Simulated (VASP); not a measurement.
# Ti2Te (P-3m1) in VASP: single point with PBE

Aim: the single point of Ti2Te with PBE.

All numbers are computed with VASP 6.6.1; they aren't measurements. Logs are shortened: lines on timing, memory, paths and dates and some standing lists are left out, and cuts for length are marked.

## 1. The cell of the first run

Symmetry: P-3m1, No. 164, trigonal system. The conventional cell has a = 3.399 Å, b = 3.399 Å, c = 6.025 Å, α = 90.00°, β = 90.00°, γ = 120.00°. Within 3.7 Å of Te (site symmetry -3m) lie 6 Ti at 2.81 Å and 6 Te at 3.40 Å. Ti (site symmetry 3m) has 3 Te at 2.81 Å and 9 Ti at 2.81 to 3.40 Å within 3.7 Å.

## 2. Single point, PBE

INCAR reads:

```
  PREC = Accurate
  ENCUT = 500
  EDIFF = 1E-6
  ISMEAR = -1
  SIGMA = 0.1
  LREAL = False
  LASPH = True
  NELM = 120
  ALGO = Normal
  ISIF = 2
  LWAVE = False
  LCHARG = False
  GGA = PE
  NBANDS = 22
  GGA_COMPAT = False
```

KPOINTS reads:

```
regular mesh
0
Gamma
  8 8 4
```

POSCAR reads:

```
Ti2Te
1.0
    3.3988205922      0.0000000000      0.0000000000
   -1.6994102961      2.9434649757      0.0000000000
    0.0000000000      0.0000000000      6.0254733497
Te Ti
1 2
Direct
    0.0000000000      0.0000000000      0.0000000000
    0.3333333333      0.6666666667      0.3328165940
    0.6666666667      0.3333333333      0.6671834060
```

Potentials or basis: VASP PAW PBE potentials, release 64 (Te, Ti_sv).

Started as:

```console
$ cat potpaw_PBE.64/Te/POTCAR potpaw_PBE.64/Ti_sv/POTCAR > POTCAR
$ mpirun -np 1 vasp_std > vasp.out
```

OUTCAR:

```text
PREC = Accurate
   ENCUT = 500
   EDIFF = 1E-6
   ISMEAR = -1
   LREAL = False
   LASPH = True
   NELM = 120
   ISIF = 2
   GGA = PE

 ion  position               nearest neighbor table
   1  0.000  0.000  0.000-   2 2.81   3 2.81   2 2.81   3 2.81   3 2.81   2 2.81
   2  0.333  0.667  0.333-   1 2.81   1 2.81   1 2.81   3 2.81   3 2.81   3 2.81
   3  0.667  0.333  0.667-   1 2.81   1 2.81   1 2.81   2 2.81   2 2.81   2 2.81

  LATTYP: Found a hexagonal cell.
 ALAT       =     3.3988205922
 C/A-ratio  =     1.7728130056

  Lattice vectors:

 A1 = (   3.3988205922,   0.0000000000,   0.0000000000)
 A2 = (  -1.6994102961,   2.9434649757,   0.0000000000)
 A3 = (   0.0000000000,   0.0000000000,   6.0254733497)

Analysis of symmetry for initial positions (statically):
=====================================================================
 Subroutine PRICEL returns:
 Original cell was already a primitive cell.

 Routine SETGRP: Setting up the symmetry group for a
 hexagonal supercell.

 Subroutine GETGRP returns: Found 12 space group operations
 (whereof 12 operations were pure point group operations)
 out of a pool of 24 trial point group operations.

The static configuration has the point symmetry D_3d.

Analysis of symmetry for dynamics (positions and initial velocities):
=====================================================================
 Subroutine PRICEL returns:
 Original cell was already a primitive cell.

 Routine SETGRP: Setting up the symmetry group for a
 hexagonal supercell.

 Subroutine GETGRP returns: Found 12 space group operations
 (whereof 12 operations were pure point group operations)
 out of a pool of 24 trial point group operations.

The dynamic configuration has the point symmetry D_3d.

 Subroutine INISYM returns: Found 12 space group operations
 (whereof 12 operations are pure point group operations),
 and found     1 'primitive' translations

----------------------------------------------------------------------------------------

                                     Primitive cell

  volume of cell :      60.2807

  direct lattice vectors                    reciprocal lattice vectors
     3.398820592  0.000000000  0.000000000     0.294219707  0.169867827  0.000000000
    -1.699410296  2.943464976  0.000000000     0.000000000  0.339735654  0.000000000
     0.000000000  0.000000000  6.025473350     0.000000000  0.000000000  0.165962065

  length of vectors
[... 82 lines left out ...]
   ENCUT  =  500.0 eV  36.75 Ry    6.06 a.u.   6.20  6.20 10.99*2*pi/ulx,y,z
   NELM   =    120;   NELMIN=  2; NELMDL= -5     # of ELM steps
   EDIFF  = 0.1E-05   stopping-criterion for ELM
   LREAL  =      F    real-space projection
   EDIFFG = 0.1E-04   stopping-criterion for IOM
   NSW    =      0    number of steps for IOM
   IBRION =     -1    ionic relax: 0-MD 1-quasi-New 2-CG
   NFREE  =      0    steps in history (QN), initial steepest desc. (CG)
   ISIF   =      2    stress and relaxation
   ISYM   =      2    0-nonsym 1-usesym 2-fastsym
   POTIM  = 0.5000    time-step for ionic-motion
   TEBEG  =    0.0;   TEEND  =   0.0 temperature during run
   PSTRESS=    0.0 pullay stress
   NELECT =      30.0000    total number of electrons
   NUPDOWN=      -1.0000    fix difference up-down
   EMIN   =  10.00;   EMAX   =-10.00  energy-range for DOS
   EFERMI =   0.00;   METHOD = LEGACY
   ISMEAR =    -1;   SIGMA  =   0.10  broadening in eV -4-tet -1-fermi 0-gaus
   EFERMI_NEDOS =   21; number of points for ismear=-14 and -15
   IALGO  =     38    algorithm
   IMIX   =      4    mixing-type and parameters
     AMIX     =   0.40;   BMIX     =  1.00
     AMIX_MAG =   1.60;   BMIX_MAG =  1.00
  volume/ion in A,a.u.               =      20.09       135.60
  Fermi-wavevector in a.u.,A,eV,Ry     =   1.297346  2.451628 22.900057  1.683107
  Thomas-Fermi vector in A             =   2.428744
   LORBIT       =      0    0 simple, 1 ext, 2 COOP (PROOUT), +10 PAW based schemes
   GGA     = PE    functional components
   LHFCALC =     F    Hartree Fock is set to
   AEXX    =    0.0000 exact exchange contribution
   IVDW    =     0    specifies the selected vdW correction
   LEPSILON=     F    determine dielectric tensor
   LRPA    =     F    only Hartree local field effects (RPA)
 non-spin polarized calculation
  energy-cutoff  :      500.00
  volume of cell :       60.28
 maximum number of plane-waves:      1540
 NGX is ok and might be reduce to    28
   NGX = 13   NGY = 13   NGZ = 21

 number of electron      30.0000004 magnetization

 Free energy of the ion-electron system (eV)
  ---------------------------------------------------
  ext. energy  EPLUGINS =         0.00000000
  ---------------------------------------------------
  free energy    TOTEN  =       -19.43307531 eV

  energy without entropy =      -19.37237494  energy(sigma->0) =      -19.40272513

 E-fermi :   9.0410     XC(G=0): -11.0652

 val. band max:        8.9903579124   @ k =   0.1250  -0.0000   0.2500
 cond. band min:       9.1090244664   @ k =   0.5000  -0.0000   0.5000
 fundamental gap:      0.1186665540
 Fermi energy:         9.0409825987

 k-point     1 :       0.0000    0.0000    0.0000
  band No.  band energies     occupation
      1     -48.0862      2.00000
      2     -48.0016      2.00000
      3     -24.5034      2.00000
      4     -24.2813      2.00000
      5     -24.2813      2.00000
      6     -24.1870      2.00000
[... 589 lines left out ...]
     21      11.4269      0.00000
     22      11.7853      0.00000

 [... further k-points ...]

------------------------ aborting loop because EDIFF is reached ----------------------------------------

  FORCE on cell =-STRESS in cart. coord.  units (eV):
  Direction    XX          YY          ZZ          XY          YZ          ZX
  --------------------------------------------------------------------------------------
  -------------------------------------------------------------------------------------
  Total        0.6405915      0.6405915      0.8470502      0.0000000      0.0000000      0.0000000
  in kB       17.0260332     17.0260332     22.5134189      0.0000000      0.0000000      0.0000000
  external PRESSURE =      18.8551618 kB  Pullay stress =       0.0000000 kB

 VOLUME and BASIS-vectors are now :
 -----------------------------------------------------------------------------
  energy-cutoff  :      500.00
  volume of cell :       60.28
      direct lattice vectors                 reciprocal lattice vectors
     3.398820592  0.000000000  0.000000000     0.294219707  0.169867827  0.000000000
    -1.699410296  2.943464976  0.000000000     0.000000000  0.339735654  0.000000000
     0.000000000  0.000000000  6.025473350     0.000000000  0.000000000  0.165962065

 POSITION                                       TOTAL-FORCE (eV/Angst)
 -----------------------------------------------------------------------------------
      0.00000      0.00000      0.00000        -0.000000      0.000000     -0.000000
     -0.00000      1.96231      2.00538        -0.000000      0.000000      0.035763
      1.69941      0.98115      4.02010         0.000000     -0.000000     -0.035763
 -----------------------------------------------------------------------------------
    total drift:                                0.000000     -0.000000      0.000000

  FREE ENERGIE OF THE ION-ELECTRON SYSTEM (eV)
  ---------------------------------------------------
  free  energy   TOTEN  =       -19.4330753055 eV

  energy  without entropy=      -19.3723749450  energy(sigma->0) =      -19.40272513
```

OSZICAR:

```text
N       E                     dE             d eps       ncg     rms          rms(c)
DAV:   1     0.321703302164E+03    0.32170E+03   -0.14460E+04  1540   0.146E+03
DAV:   2     0.159239950874E+02   -0.30578E+03   -0.29640E+03  1588   0.441E+02
DAV:   3    -0.192155146135E+02   -0.35140E+02   -0.34007E+02  2876   0.124E+02
DAV:   4    -0.217656203767E+02   -0.25501E+01   -0.25391E+01  2008   0.318E+01
DAV:   5    -0.219306222031E+02   -0.16500E+00   -0.16498E+00  2370   0.645E+00    0.126E+01
DAV:   6    -0.196345675947E+02    0.22961E+01   -0.12822E+01  1946   0.310E+01    0.430E+00
DAV:   7    -0.194469505916E+02    0.18762E+00   -0.12628E+00  2230   0.808E+00    0.279E+00
DAV:   8    -0.194301199137E+02    0.16831E-01   -0.20165E-01  2190   0.339E+00    0.108E+00
DAV:   9    -0.194318749161E+02   -0.17550E-02   -0.24156E-02  2272   0.165E+00    0.369E-01
DAV:  10    -0.194330533139E+02   -0.11784E-02   -0.35917E-03  2014   0.536E-01    0.796E-02
DAV:  11    -0.194330741252E+02   -0.20811E-04   -0.33321E-04  2380   0.217E-01    0.378E-02
DAV:  12    -0.194330816142E+02   -0.74891E-05   -0.41832E-05  1858   0.603E-02    0.201E-02
DAV:  13    -0.194330749623E+02    0.66520E-05   -0.53041E-06  1926   0.302E-02    0.598E-03
DAV:  14    -0.194330753055E+02   -0.34323E-06   -0.20195E-06  1354   0.131E-02
   1 F= -.19433075E+02 E0= -.19402725E+02  d E =-.607004E-01
```

stdout:

```text
POSCAR found type information on POSCAR TeTi
 POSCAR found :  2 types and       3 ions
 scaLAPACK will be used
 LDA part: xc-table for (Slater+PW92), standard interpolation
 POSCAR, INCAR and KPOINTS ok, starting setup
 FFT: planning ... GRIDC
 FFT: planning ... GRID_SOFT
 FFT: planning ... GRID
 WAVECAR not read
 entering main loop
```

It took 38 s on 1 thread of Intel Xeon 8481C, shared host; peak memory 0.2 GiB.

What came out:

```
Free energy            : -19.4331 eV
Pressure               : 1.9 GPa
Largest force          : 0.036 eV/Å
Band gap on the k mesh : zero (bands 15 and 16 overlap by 0.17 eV)
```

Forces on the atoms (eV/Å):
```
Te   0.000  0.000  0.000
Ti   0.000  0.000  0.036
Ti   0.000  0.000 -0.036
```

Levels at points of the mesh, in eV from the Fermi level:
```tsv
k point	band 12	band 13	band 14	band 15	band 16	band 17	band 18	band 19
(0.00, 0.00, 0.00)	-0.73	-0.46	-0.46	-0.05	-0.05	0.77	0.77	1.29
(0.50, 0.00, 0.00)	-2.04	-1.97	-0.98	-0.33	1.03	1.44	1.57	1.65
(0.00, 0.00, 0.50)	-0.95	-0.95	-0.65	0.12	0.12	1.27	1.57	1.57
(0.50, 0.00, 0.50)	-1.81	-1.69	-1.23	-0.79	0.07	0.50	1.14	2.00
```

Caveat: spin-orbit coupling is left out, which moves the levels of the heavy elements.

The gap in the log of VASP goes by the Fermi energy; the results here count the filled bands.